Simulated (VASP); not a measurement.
# Ge (P6_3/mmc) in VASP: single point with LDA

Aim: the single point of Ge with LDA.

All numbers are computed with VASP 6.6.1; they aren't measurements. Logs are shortened: lines on timing, memory, paths and dates and some standing lists are left out, and cuts for length are marked.

**1. The cell of the first run**

It takes space group P6_3/mmc (No. 194, hexagonal). The conventional cell has a = 3.998 Å, b = 3.998 Å, c = 6.599 Å, α = 90.00°, β = 90.00°, γ = 120.00°. Ge (site symmetry 3m) has 4 Ge at 2.45 to 2.47 Å within 3.2 Å.

This isn't the form of Ge at room conditions, which is diamond.

**2. Single point, LDA**

Contents of INCAR:

```
PREC = Accurate
ENCUT = 500
EDIFF = 1E-6
ISMEAR = -1
SIGMA = 0.1
LREAL = False
LASPH = True
NELM = 120
ALGO = Normal
ISIF = 2
LWAVE = False
LCHARG = False
NBANDS = 36
GGA_COMPAT = False
```

Contents of KPOINTS:

```
regular mesh
0
Gamma
  7 7 4
```

Contents of POSCAR:

```
Ge
1.0
    3.9975860000      0.0000000000      0.0000000000
   -1.9987930000      3.4620110000      0.0000000000
    0.0000000000      0.0000000000      6.5993780000
Ge
4
Direct
    0.6666666667      0.3333333333      0.0629010000
    0.3333333333      0.6666666667      0.5629010000
    0.6666666667      0.3333333333      0.4370990000
    0.3333333333      0.6666666667      0.9370990000
```

Potentials or basis: VASP PAW LDA potentials, release 64 (Ge_d).

Launch:

```sh
$ cat potpaw_LDA.64/Ge_d/POTCAR > POTCAR
$ mpirun -np 1 vasp_std > vasp.out
```

OUTCAR:

```text
PREC = Accurate
   ENCUT = 500
   EDIFF = 1E-6
   ISMEAR = -1
   LREAL = False
   LASPH = True
   NELM = 120
   ISIF = 2

 ion  position               nearest neighbor table
   1  0.667  0.333  0.063-   4 2.45   4 2.45   4 2.45   3 2.47
   2  0.333  0.667  0.563-   3 2.45   3 2.45   3 2.45   4 2.47
   3  0.667  0.333  0.437-   2 2.45   2 2.45   2 2.45   1 2.47
   4  0.333  0.667  0.937-   1 2.45   1 2.45   1 2.45   2 2.47

  LATTYP: Found a hexagonal cell.
 ALAT       =     3.9975860000
 C/A-ratio  =     1.6508407824

  Lattice vectors:

 A1 = (   3.9975860000,   0.0000000000,   0.0000000000)
 A2 = (  -1.9987930000,   3.4620110000,   0.0000000000)
 A3 = (   0.0000000000,   0.0000000000,   6.5993780000)

Analysis of symmetry for initial positions (statically):
=====================================================================
 Subroutine PRICEL returns:
 Original cell was already a primitive cell.

 Routine SETGRP: Setting up the symmetry group for a
 hexagonal supercell.

 Subroutine GETGRP returns: Found 24 space group operations
 (whereof 12 operations were pure point group operations)
 out of a pool of 24 trial point group operations.

The static configuration has the point symmetry D_3d.
 The point group associated with its full space group is D_6h.

Analysis of symmetry for dynamics (positions and initial velocities):
=====================================================================
 Subroutine PRICEL returns:
 Original cell was already a primitive cell.

 Routine SETGRP: Setting up the symmetry group for a
 hexagonal supercell.

 Subroutine GETGRP returns: Found 24 space group operations
 (whereof 12 operations were pure point group operations)
 out of a pool of 24 trial point group operations.

The dynamic configuration has the point symmetry D_3d.
 The point group associated with its full space group is D_6h.

 Subroutine INISYM returns: Found 24 space group operations
 (whereof 12 operations are pure point group operations),
 and found     1 'primitive' translations

----------------------------------------------------------------------------------------

                                     Primitive cell

  volume of cell :      91.3333

  direct lattice vectors                    reciprocal lattice vectors
     3.997586000  0.000000000  0.000000000     0.250150966  0.144424729  0.000000000
    -1.998793000  3.462011000  0.000000000     0.000000000  0.288849458  0.000000000
     0.000000000  0.000000000  6.599378000     0.000000000  0.000000000  0.151529432

  length of vectors
     3.997586000  3.997585974  6.599378000     0.288849456  0.288849458  0.151529432

  position of ions in fractional coordinates (direct lattice)
     0.666666667  0.333333333  0.062901000
     0.333333333  0.666666667  0.562901000
     0.666666667  0.333333333  0.437099000
     0.333333333  0.666666667  0.937099000

  ion indices of the primitive-cell ions
   primitive index   ion index
                 1           1
                 2           2
                 3           3
                 4           4

----------------------------------------------------------------------------------------

 KPOINTS: regular mesh

Automatic generation of k-mesh.
 Grid dimensions read from file:
 generate k-points for:    7    7    4

 Generating k-lattice:

  Cartesian coordinates                     Fractional coordinates (reciprocal lattice)
     0.035735852  0.020632104  0.000000000     0.142857143  0.000000000  0.000000000
     0.000000000  0.041264208  0.000000000     0.000000000  0.142857143  0.000000000
     0.000000000  0.000000000  0.037882358     0.000000000  0.000000000  0.250000000

  Length of vectors
     0.041264208  0.041264208  0.037882358

  Shift w.r.t. Gamma in fractional coordinates (k-lattice)
     0.000000000  0.000000000  0.000000000

 Subroutine IBZKPT returns following result:
 ===========================================

 Found     24 irreducible k-points:

 Following reciprocal coordinates:
            Coordinates               Weight
  0.000000  0.000000  0.000000      1.000000
  0.142857 -0.000000  0.000000      6.000000
  0.285714 -0.000000  0.000000      6.000000
  0.428571 -0.000000  0.000000      6.000000
  0.142857  0.142857  0.000000      6.000000
  0.285714  0.142857  0.000000     12.000000
[... 16 lines left out ...]
  0.428571  0.142857  0.500000      6.000000
  0.285714  0.285714  0.500000      6.000000
   k-points           NKPTS =     24   k-points in BZ     NKDIM =     24   number of bands    NBANDS=     36
   number of dos      NEDOS =    301   number of ions     NIONS =      4
   total plane-waves  NPLWV =  43200
   dimension x,y,z NGX =    30 NGY =   30 NGZ =   48
   dimension x,y,z NGXF=    60 NGYF=   60 NGZF=   96
   ions per type =               4
   NGX,Y,Z   is equivalent  to a cutoff of  12.48, 12.48, 12.09 a.u.
   NGXF,Y,Z  is equivalent  to a cutoff of  24.95, 24.95, 24.18 a.u.
 SYSTEM =  unknown system
   PREC   = accura    normal or accurate (medium, high low for compatibility)
   ISTART =      0    job   : 0-new  1-cont  2-samecut
   ICHARG =      2    charge: 1-file 2-atom 10-const
   ISPIN  =      1    spin polarized calculation?
   LNONCOLLINEAR =      F non collinear calculations
   LSORBIT =      F    spin-orbit coupling
   LASPH  =      T    aspherical Exc in radial PAW
   ENCUT  =  500.0 eV  36.75 Ry    6.06 a.u.   7.29  7.29 12.03*2*pi/ulx,y,z
   NELM   =    120;   NELMIN=  2; NELMDL= -5     # of ELM steps
   EDIFF  = 0.1E-05   stopping-criterion for ELM
   LREAL  =      F    real-space projection
   EDIFFG = 0.1E-04   stopping-criterion for IOM
   NSW    =      0    number of steps for IOM
   IBRION =     -1    ionic relax: 0-MD 1-quasi-New 2-CG
   NFREE  =      0    steps in history (QN), initial steepest desc. (CG)
   ISIF   =      2    stress and relaxation
   ISYM   =      2    0-nonsym 1-usesym 2-fastsym
   POTIM  = 0.5000    time-step for ionic-motion
   TEBEG  =    0.0;   TEEND  =   0.0 temperature during run
   PSTRESS=    0.0 pullay stress
   NELECT =      56.0000    total number of electrons
   NUPDOWN=      -1.0000    fix difference up-down
   EMIN   =  10.00;   EMAX   =-10.00  energy-range for DOS
   EFERMI =   0.00;   METHOD = LEGACY
   ISMEAR =    -1;   SIGMA  =   0.10  broadening in eV -4-tet -1-fermi 0-gaus
   EFERMI_NEDOS =   21; number of points for ismear=-14 and -15
   IALGO  =     38    algorithm
   IMIX   =      4    mixing-type and parameters
     AMIX     =   0.40;   BMIX     =  1.00
     AMIX_MAG =   1.60;   BMIX_MAG =  1.00
  volume/ion in A,a.u.               =      22.83       154.09
  Fermi-wavevector in a.u.,A,eV,Ry     =   1.390788  2.628209 26.317649  1.934293
  Thomas-Fermi vector in A             =   2.514690
   LORBIT       =      0    0 simple, 1 ext, 2 COOP (PROOUT), +10 PAW based schemes
   GGA     = CA    functional components
   LHFCALC =     F    Hartree Fock is set to
   AEXX    =    0.0000 exact exchange contribution
   IVDW    =     0    specifies the selected vdW correction
   LEPSILON=     F    determine dielectric tensor
   LRPA    =     F    only Hartree local field effects (RPA)
 non-spin polarized calculation
  energy-cutoff  :      500.00
  volume of cell :       91.33
 maximum number of plane-waves:      2364
 NGX is ok and might be reduce to    30

 number of electron      56.0000081 magnetization

 Free energy of the ion-electron system (eV)
  ---------------------------------------------------
  ext. energy  EPLUGINS =         0.00000000
  ---------------------------------------------------
  free energy    TOTEN  =       -20.68992660 eV

  energy without entropy =      -20.68059037  energy(sigma->0) =      -20.68525848

 E-fermi :   4.6564     XC(G=0): -10.2439

 val. band max:        4.5318782490   @ k =   0.0000   0.0000   0.0000
 cond. band min:       4.7039413154   @ k =   0.0000   0.0000   0.2500
 fundamental gap:      0.1720630664
 Fermi energy:         4.6564426564

 k-point     1 :       0.0000    0.0000    0.0000
  band No.  band energies     occupation
      1     -20.3253      2.00000
      2     -20.3253      2.00000
      3     -20.2873      2.00000
      4     -20.2873      2.00000
      5     -20.2873      2.00000
      6     -20.2742      2.00000
[... 28 lines left out ...]
     35       9.2218      0.00000
     36      10.6121      0.00000

 k-point     2 :       0.1429   -0.0000    0.0000
  band No.  band energies     occupation
      1     -20.3359      2.00000
      2     -20.3290      2.00000
      3     -20.2980      2.00000
      4     -20.2937      2.00000
      5     -20.2868      2.00000
      6     -20.2617      2.00000
[... 28 lines left out ...]
     35      10.0645      0.00000
     36      10.6587      0.00000

 k-point     3 :       0.2857   -0.0000    0.0000
  band No.  band energies     occupation
      1     -20.3445      2.00000
      2     -20.3334      2.00000
      3     -20.3136      2.00000
      4     -20.3030      2.00000
      5     -20.2799      2.00000
      6     -20.2497      2.00000
[... 28 lines left out ...]
     35      11.4403      0.00000
     36      11.6087      0.00000

 k-point     4 :       0.4286   -0.0000    0.0000
  band No.  band energies     occupation
      1     -20.3416      2.00000
      2     -20.3346      2.00000
      3     -20.3275      2.00000
      4     -20.3079      2.00000
      5     -20.2657      2.00000
      6     -20.2447      2.00000
[... 28 lines left out ...]
     35      11.8886      0.00000
     36      12.9975      0.00000

 k-point     5 :       0.1429    0.1429    0.0000
  band No.  band energies     occupation
      1     -20.3420      2.00000
      2     -20.3364      2.00000
      3     -20.3077      2.00000
      4     -20.3048      2.00000
      5     -20.2782      2.00000
      6     -20.2543      2.00000
[... 655 lines left out ...]
 k-point    22 :       0.2857    0.1429    0.5000
  band No.  band energies     occupation
      1     -20.3298      2.00000
      2     -20.3298      2.00000
      3     -20.3181      2.00000
      4     -20.3181      2.00000
      5     -20.2632      2.00000
      6     -20.2632      2.00000
[... 28 lines left out ...]
     35      10.8570      0.00000
     36      10.8570      0.00000

 k-point    23 :       0.4286    0.1429    0.5000
  band No.  band energies     occupation
      1     -20.3321      2.00000
      2     -20.3321      2.00000
      3     -20.3179      2.00000
      4     -20.3179      2.00000
      5     -20.2570      2.00000
      6     -20.2570      2.00000
[... 28 lines left out ...]
     35      12.5924      0.00000
     36      12.5924      0.00000

 k-point    24 :       0.2857    0.2857    0.5000
  band No.  band energies     occupation
      1     -20.3391      2.00000
      2     -20.3391      2.00000
      3     -20.3180      2.00000
      4     -20.3180      2.00000
      5     -20.2536      2.00000
      6     -20.2536      2.00000
[... 28 lines left out ...]
     35      10.7007      0.00000
     36      10.7007      0.00000

------------------------ aborting loop because EDIFF is reached ----------------------------------------

  FORCE on cell =-STRESS in cart. coord.  units (eV):
  Direction    XX          YY          ZZ          XY          YZ          ZX
  --------------------------------------------------------------------------------------
  -------------------------------------------------------------------------------------
  Total       -0.9355452     -0.9355452     -1.1901561      0.0000000      0.0000000      0.0000000
  in kB      -16.4114181    -16.4114178    -20.8778245      0.0000000      0.0000000      0.0000000
  external PRESSURE =     -17.9002202 kB  Pullay stress =       0.0000000 kB

 VOLUME and BASIS-vectors are now :
 -----------------------------------------------------------------------------
  energy-cutoff  :      500.00
  volume of cell :       91.33
      direct lattice vectors                 reciprocal lattice vectors
     3.997586000  0.000000000  0.000000000     0.250150966  0.144424729  0.000000000
    -1.998793000  3.462011000  0.000000000     0.000000000  0.288849458  0.000000000
     0.000000000  0.000000000  6.599378000     0.000000000  0.000000000  0.151529432

 POSITION                                       TOTAL-FORCE (eV/Angst)
 -----------------------------------------------------------------------------------
      1.99879      1.15400      0.41511         0.000000     -0.000000     -0.006111
     -0.00000      2.30801      3.71480        -0.000000      0.000000     -0.006111
      1.99879      1.15400      2.88458         0.000000     -0.000000      0.006111
     -0.00000      2.30801      6.18427        -0.000000      0.000000      0.006111
 -----------------------------------------------------------------------------------
    total drift:                                0.000000     -0.000000      0.000000

  FREE ENERGIE OF THE ION-ELECTRON SYSTEM (eV)
  ---------------------------------------------------
  free  energy   TOTEN  =       -20.6899265979 eV

  energy  without entropy=      -20.6805903666  energy(sigma->0) =      -20.68525848
```

Run time: 54 s. Hardware: 1 thread of Intel Xeon 8481C, shared host; peak memory 0.19 GiB.

What came out:

```
Free energy            : -20.6899 eV
Pressure               : -1.8 GPa
Largest force          : 0.006 eV/Å
Band gap on the k mesh : 0.17 eV (least direct gap 0.25 eV)
```

Forces on the atoms (eV/Å):
```
Ge   0.000  0.000 -0.006
Ge   0.000  0.000 -0.006
Ge   0.000  0.000  0.006
Ge   0.000  0.000  0.006
```

Levels at points of the mesh, in eV from the valence-band top:
| k point | band 26 | band 27 | band 28 | band 29 | band 30 | band 31 |
| --- | --- | --- | --- | --- | --- | --- |
| (0.00, 0.00, 0.00) | -0.03 | -0.02 | 0.00 | 0.28 | 0.28 | 2.40 |
| (0.00, 0.00, 0.50) | -0.69 | -0.69 | -0.69 | 0.74 | 0.74 | 3.50 |
